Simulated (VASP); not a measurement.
# P in VASP: notebook, part 2 of 2

VASP 6.6.1. The steps go on from the part before.

### Step 4. Single point, PBEsol (strain +0.0150 x Voigt [1, 1, 0, 0, 0, 0])

File INCAR:

```
SYSTEM = P
PREC = Accurate
ENCUT = 520
EDIFF = 1E-7
ISMEAR = 0
SIGMA = 0.05
LREAL = .FALSE.
LASPH = .TRUE.
NELM = 100
ALGO = Normal
ISIF = 2
LWAVE = .FALSE.
LCHARG = .TRUE.
GGA = PS
LELF = .TRUE.
LVHAR = .TRUE.
NBANDS = 18
```

File KPOINTS:

```
Automatic mesh
0
G
  8 1 6
  0 0 0
```

File POSCAR:

```
P
1.0
    3.3336326082      0.0000000000      0.0000000000
    0.0000000000     35.3978682765      0.0000000000
    0.0000000000      0.0000000000      4.4369100789
P
4
Direct
    0.0000000000      0.9696876236      0.5826201292
    0.0000000000      0.0303123764      0.4173798708
    0.5000000000      0.0303123764      0.0826201292
    0.5000000000      0.9696876236      0.9173798708
```

Potentials or basis: VASP PAW PBE potentials, release 64 (P).

The run is started by

```sh
cat potpaw_PBE.64/P/POTCAR > POTCAR
mpirun -np 1 vasp_std > vasp.out
```

OUTCAR:

```text
SYSTEM = P
   PREC = Accurate
   ENCUT = 520
   EDIFF = 1E-7
   ISMEAR = 0
   LREAL = .FALSE.
   LASPH = .TRUE.
   NELM = 100
   ISIF = 2
   GGA = PS

 ion  position               nearest neighbor table
   1  0.000  0.970  0.583-   4 2.23   4 2.23   2 2.27
   2  0.000  0.030  0.417-   3 2.23   3 2.23   1 2.27
   3  0.500  0.030  0.083-   2 2.23   2 2.23   4 2.27
   4  0.500  0.970  0.917-   1 2.23   1 2.23   3 2.27

  LATTYP: Found a simple orthorhombic cell.
[... 614 lines left out ...]

  FORCE on cell =-STRESS in cart. coord.  units (eV):
  Direction    XX          YY          ZZ          XY          YZ          ZX
  --------------------------------------------------------------------------------------
  -------------------------------------------------------------------------------------
  Total       -1.5778056     -1.2296443     -0.7034039      0.0000000      0.0000000      0.0000000
  in kB       -4.8282373     -3.7628300     -2.1524836      0.0000000      0.0000000      0.0000000
  external PRESSURE =      -3.5811836 kB  Pullay stress =       0.0000000 kB

 VOLUME and BASIS-vectors are now :
 -----------------------------------------------------------------------------
  energy-cutoff  :      520.00
  volume of cell :      523.57
      direct lattice vectors                 reciprocal lattice vectors
     3.333632608  0.000000000  0.000000000     0.299973068  0.000000000  0.000000000
     0.000000000 35.397868276  0.000000000     0.000000000  0.028250289  0.000000000
     0.000000000  0.000000000  4.436910079     0.000000000  0.000000000  0.225382075

 POSITION                                       TOTAL-FORCE (eV/Angst)
 -----------------------------------------------------------------------------------
      0.00000     34.32487      2.58503        -0.000000      0.283506      0.026829
      0.00000      1.07299      1.85188         0.000000     -0.283506     -0.026829
      1.66682      1.07299      0.36658         0.000000     -0.283506      0.026829
      1.66682     34.32487      4.07033         0.000000      0.283506     -0.026829
 -----------------------------------------------------------------------------------
    total drift:                               -0.000000      0.000000     -0.000000

  FREE ENERGIE OF THE ION-ELECTRON SYSTEM (eV)
  ---------------------------------------------------
  free  energy   TOTEN  =       -22.8191284083 eV

  energy  without entropy=      -22.8191284083  energy(sigma->0) =      -22.81912841
```

It took 8.7 min on 1 thread of AMD EPYC 7R43 (Zen 3), shared host; peak memory 0.6 GiB.

What came out:

```
Free energy            : -22.8191 eV
Largest force          : 0.285 eV/Å
Band gap on the k mesh : 0.66 eV
```

Forces in eV/Å, atoms in the order of the input:
```
P    0.000  0.284  0.027
P    0.000 -0.284 -0.027
P    0.000 -0.284  0.027
P    0.000  0.284 -0.027
```

Caveat: the cell differs from its parent crystal (strain +0.0150 x Voigt [1, 1, 0, 0, 0, 0]); there is no dipole correction, which matters where the two faces differ; the PAW data sets were made with another functional, which shifts forces and pressure a little.

### Step 5. Single point, PBEsol (strain +0.0300 x Voigt [1, 1, 0, 0, 0, 0])

File INCAR:

```
SYSTEM = P
ALGO     = Normal         ! electronic algorithm
EDIFF    = 1E-6           ! SCF threshold, eV
ENCUT    = 520            ! plane-wave cutoff, eV
GGA      = PS             ! functional
ISIF     = 2              ! what is computed and relaxed
ISMEAR   = 0              ! smearing method
LASPH    = .True.         ! aspherical terms in the spheres
LCHARG   = .False.        ! write CHGCAR
LREAL    = .False.        ! projectors in reciprocal space
LWAVE    = .False.        ! write WAVECAR
NBANDS   = 18             ! bands
NELM     = 100            ! most SCF steps
PREC     = Accurate       ! precision mode
SIGMA    = 0.05           ! smearing width, eV
```

File KPOINTS:

```
k-points
0
Gamma
  8 1 6
  0 0 0
```

Edit POSCAR of step 4 so:

```diff
@@ -2,4 +2,4 @@
 1.0
-    3.3336326082      0.0000000000      0.0000000000
-    0.0000000000     35.3978682765      0.0000000000
+    3.3828981148      0.0000000000      0.0000000000
+    0.0000000000     35.9209894825      0.0000000000
     0.0000000000      0.0000000000      4.4369100789
```

Potentials or basis: VASP PAW PBE potentials, release 64 (P).

The run is started by

```sh
cat potpaw_PBE.64/P/POTCAR > POTCAR
mpirun -np 1 vasp_std > vasp.out
```

OUTCAR:

```text
SYSTEM = P
   EDIFF = 1E-6
   ENCUT = 520
   GGA = PS
   ISIF = 2
   ISMEAR = 0
   LASPH = .True.
   LREAL = .False.
   NELM = 100
   PREC = Accurate

 ion  position               nearest neighbor table
   1  0.000  0.970  0.583-   4 2.25   4 2.25   2 2.30
   2  0.000  0.030  0.417-   3 2.25   3 2.25   1 2.30
   3  0.500  0.030  0.083-   2 2.25   2 2.25   4 2.30
   4  0.500  0.970  0.917-   1 2.25   1 2.25   3 2.30

  LATTYP: Found a simple orthorhombic cell.
 ALAT       =     3.3828981148
 B/A-ratio  =     1.3115707090
 C/A-ratio  =    10.6184071360

  Lattice vectors:

 A1 = (  -3.3828981148,   0.0000000000,   0.0000000000)
 A2 = (   0.0000000000,   0.0000000000,   4.4369100789)
 A3 = (   0.0000000000,  35.9209894825,   0.0000000000)

Analysis of symmetry for initial positions (statically):
=====================================================================
 Subroutine PRICEL returns:
 Original cell was already a primitive cell.

 Routine SETGRP: Setting up the symmetry group for a
 simple orthorhombic supercell.

 Subroutine GETGRP returns: Found  8 space group operations
 (whereof  4 operations were pure point group operations)
 out of a pool of  8 trial point group operations.

The static configuration has the point symmetry C_2h.
 The point group associated with its full space group is D_2h.

Analysis of symmetry for dynamics (positions and initial velocities):
=====================================================================
 Subroutine PRICEL returns:
 Original cell was already a primitive cell.

 Routine SETGRP: Setting up the symmetry group for a
 simple orthorhombic supercell.

 Subroutine GETGRP returns: Found  8 space group operations
 (whereof  4 operations were pure point group operations)
 out of a pool of  8 trial point group operations.

The dynamic configuration has the point symmetry C_2h.
 The point group associated with its full space group is D_2h.

 Subroutine INISYM returns: Found  8 space group operations
 (whereof  4 operations are pure point group operations),
 and found     1 'primitive' translations

----------------------------------------------------------------------------------------

                                     Primitive cell

  volume of cell :     539.1602

  direct lattice vectors                    reciprocal lattice vectors
     3.382898115  0.000000000  0.000000000     0.295604528  0.000000000  0.000000000
     0.000000000 35.920989482  0.000000000     0.000000000  0.027838877  0.000000000
     0.000000000  0.000000000  4.436910079     0.000000000  0.000000000  0.225382075

  length of vectors
     3.382898115 35.920989482  4.436910079     0.295604528  0.027838877  0.225382075

  position of ions in fractional coordinates (direct lattice)
     0.000000000  0.969687624  0.582620129
     0.000000000  0.030312376  0.417379871
     0.500000000  0.030312376  0.082620129
     0.500000000  0.969687624  0.917379871

  ion indices of the primitive-cell ions
   primitive index   ion index
                 1           1
                 2           2
                 3           3
                 4           4

[... 21 lines left out ...]
 Subroutine IBZKPT returns following result:
 ===========================================

 Found     20 irreducible k-points:

 Following reciprocal coordinates:
            Coordinates               Weight
  0.000000  0.000000  0.000000      1.000000
  0.125000  0.000000  0.000000      2.000000
  0.250000  0.000000  0.000000      2.000000
  0.375000  0.000000  0.000000      2.000000
  0.500000  0.000000  0.000000      1.000000
  0.000000  0.000000  0.166667      2.000000
[... 12 lines left out ...]
  0.375000  0.000000  0.500000      2.000000
  0.500000  0.000000  0.500000      1.000000
   k-points           NKPTS =     20   k-points in BZ     NKDIM =     20   number of bands    NBANDS=     18
   number of dos      NEDOS =    301   number of ions     NIONS =      4
   total plane-waves  NPLWV = 272160
   dimension x,y,z NGX =    28 NGY =  270 NGZ =   36
   dimension x,y,z NGXF=    56 NGYF=  540 NGZF=   72
   ions per type =               4
   NGX,Y,Z   is equivalent  to a cutoff of  13.76, 12.50, 13.49 a.u.
   NGXF,Y,Z  is equivalent  to a cutoff of  27.52, 24.99, 26.98 a.u.
 SYSTEM =  P
   PREC   = accura    normal or accurate (medium, high low for compatibility)
   ISTART =      0    job   : 0-new  1-cont  2-samecut
   ICHARG =      2    charge: 1-file 2-atom 10-const
   ISPIN  =      1    spin polarized calculation?
   LNONCOLLINEAR =      F non collinear calculations
   LSORBIT =      F    spin-orbit coupling
   LASPH  =      T    aspherical Exc in radial PAW
   ENCUT  =  520.0 eV  38.22 Ry    6.18 a.u.   6.29 66.79  8.25*2*pi/ulx,y,z
   NELM   =    100;   NELMIN=  2; NELMDL= -5     # of ELM steps
   EDIFF  = 0.1E-05   stopping-criterion for ELM
   LREAL  =      F    real-space projection
   EDIFFG = 0.1E-04   stopping-criterion for IOM
   NSW    =      0    number of steps for IOM
   IBRION =     -1    ionic relax: 0-MD 1-quasi-New 2-CG
   NFREE  =      0    steps in history (QN), initial steepest desc. (CG)
   ISIF   =      2    stress and relaxation
   ISYM   =      2    0-nonsym 1-usesym 2-fastsym
   POTIM  = 0.5000    time-step for ionic-motion
   TEBEG  =    0.0;   TEEND  =   0.0 temperature during run
   PSTRESS=    0.0 pullay stress
   NELECT =      20.0000    total number of electrons
   NUPDOWN=      -1.0000    fix difference up-down
   EMIN   =  10.00;   EMAX   =-10.00  energy-range for DOS
   EFERMI =   0.00;   METHOD = LEGACY
   ISMEAR =     0;   SIGMA  =   0.05  broadening in eV -4-tet -1-fermi 0-gaus
   EFERMI_NEDOS =   21; number of points for ismear=-14 and -15
   IALGO  =     38    algorithm
   IMIX   =      4    mixing-type and parameters
     AMIX     =   0.40;   BMIX     =  1.00
     AMIX_MAG =   1.60;   BMIX_MAG =  1.00
  volume/ion in A,a.u.               =     134.79       909.61
  Fermi-wavevector in a.u.,A,eV,Ry     =   0.545983  1.031758  4.055857  0.298097
  Thomas-Fermi vector in A             =   1.575590
   LORBIT       =      0    0 simple, 1 ext, 2 COOP (PROOUT), +10 PAW based schemes
   GGA     = PS    functional components
   LHFCALC =     F    Hartree Fock is set to
   AEXX    =    0.0000 exact exchange contribution
   IVDW    =     0    specifies the selected vdW correction
   LEPSILON=     F    determine dielectric tensor
   LRPA    =     F    only Hartree local field effects (RPA)
 non-spin polarized calculation
 Gauss-broadening in eV      SIGMA  =   0.05
  energy-cutoff  :      520.00
  volume of cell :      539.16
 maximum number of plane-waves:     14596
 NGX is ok and might be reduce to    28

 number of electron      20.0000003 magnetization

 Free energy of the ion-electron system (eV)
  ---------------------------------------------------
  ext. energy  EPLUGINS =         0.00000000
  ---------------------------------------------------
  free energy    TOTEN  =       -22.75990364 eV

  energy without entropy =      -22.75990364  energy(sigma->0) =      -22.75990364

 E-fermi :  -3.1281     XC(G=0):  -1.7534

 val. band max:       -3.3415316806   @ k =   0.0000   0.0000   0.0000
 cond. band min:      -2.7439063423   @ k =   0.0000   0.0000   0.0000
 fundamental gap:      0.5976253383
 Fermi energy:        -3.1281015791

 k-point     1 :       0.0000    0.0000    0.0000
  band No.  band energies     occupation
      1     -18.1645      2.00000
      2     -15.7166      2.00000
      3     -12.1161      2.00000
      4      -8.9617      2.00000
      5      -7.9881      2.00000
      6      -7.8102      2.00000
[... 397 lines left out ...]
      5      -8.2344      2.00000
      6      -8.2344      2.00000
[... 10 lines left out ...]
     17       2.6224      0.00000
     18       2.6224      0.00000

------------------------ aborting loop because EDIFF is reached ----------------------------------------

  FORCE on cell =-STRESS in cart. coord.  units (eV):
  Direction    XX          YY          ZZ          XY          YZ          ZX
  --------------------------------------------------------------------------------------
  -------------------------------------------------------------------------------------
  Total       -3.0250111     -2.2664227     -1.2863281      0.0000000     -0.0000000      0.0000000
  in kB       -8.9891725     -6.7349390     -3.8224737      0.0000000     -0.0000000      0.0000000
  external PRESSURE =      -6.5155284 kB  Pullay stress =       0.0000000 kB

 VOLUME and BASIS-vectors are now :
 -----------------------------------------------------------------------------
  energy-cutoff  :      520.00
  volume of cell :      539.16
      direct lattice vectors                 reciprocal lattice vectors
     3.382898115  0.000000000  0.000000000     0.295604528  0.000000000  0.000000000
     0.000000000 35.920989482  0.000000000     0.000000000  0.027838877  0.000000000
     0.000000000  0.000000000  4.436910079     0.000000000  0.000000000  0.225382075

 POSITION                                       TOTAL-FORCE (eV/Angst)
 -----------------------------------------------------------------------------------
      0.00000     34.83214      2.58503         0.000000      0.517308      0.041217
      0.00000      1.08885      1.85188        -0.000000     -0.517308     -0.041217
      1.69145      1.08885      0.36658         0.000000     -0.517308      0.041217
      1.69145     34.83214      4.07033         0.000000      0.517308     -0.041217
 -----------------------------------------------------------------------------------
    total drift:                               -0.000000      0.000000     -0.000000

  FREE ENERGIE OF THE ION-ELECTRON SYSTEM (eV)
  ---------------------------------------------------
  free  energy   TOTEN  =       -22.7599036420 eV

  energy  without entropy=      -22.7599036420  energy(sigma->0) =      -22.75990364
```

It took 7.2 min on 1 thread of AMD EPYC 7R43 (Zen 3), shared host; peak memory 0.6 GiB.

What came out:

```yaml
Free_energy: -22.7599 eV
Largest_force: 0.519 eV/Å
Band_gap_on_the_k_mesh: 0.60 eV
```

Forces in eV/Å, atoms in the order of the input:
```
P    0.000  0.517  0.041
P    0.000 -0.517 -0.041
P    0.000 -0.517  0.041
P    0.000  0.517 -0.041
```

Levels at points of the mesh, in eV from the valence-band top:
```csv
k point,band 6,band 7,band 8,band 9,band 10,band 11,band 12,band 13,band 14,band 15
"(0.00, 0.00, 0.00)",-4.47,-3.60,-2.01,-1.84,0.00,0.60,1.26,2.31,3.32,4.42
"(0.50, 0.00, 0.00)",-4.59,-2.67,-2.67,-2.06,-2.06,1.25,1.25,1.89,1.89,3.26
"(0.00, 0.00, 0.50)",-3.08,-2.72,-2.72,-0.98,-0.98,1.71,1.71,3.18,3.18,3.39
"(0.50, 0.00, 0.50)",-4.89,-4.85,-4.85,-1.40,-1.40,2.21,2.21,4.37,4.37,5.73
```

Caveat: the cell differs from its parent crystal (strain +0.0300 x Voigt [1, 1, 0, 0, 0, 0]); there is no dipole correction, which matters where the two faces differ; the PAW data sets were made with another functional, which shifts forces and pressure a little.

### Step 6. The runs side by side

```tsv
cell	gap on the mesh (eV)	largest force (eV/Å)
a = 3.186, b = 33.829, c = 4.437 Å, 4 atoms	0.84	0.61
a = 3.235, b = 34.352, c = 4.437 Å, 4 atoms	0.78	0.28
a = 3.334, b = 35.398, c = 4.437 Å, 4 atoms	0.66	0.28
a = 3.383, b = 35.921, c = 4.437 Å, 4 atoms	0.60	0.52
```

Alike in all rows: task single point; level PBEsol; potentials or basis VASP PAW PBE potentials, release 64 (P); no spin polarisation; k mesh 8 × 1 × 6; cutoff (eV) 520; smearing gaussian 0.05 eV.

Caveats: there is no dipole correction, which matters where the two faces differ; the PAW data sets were made with another functional, which shifts forces and pressure a little.

Absolute energies hang on the potentials; compare differences alone.
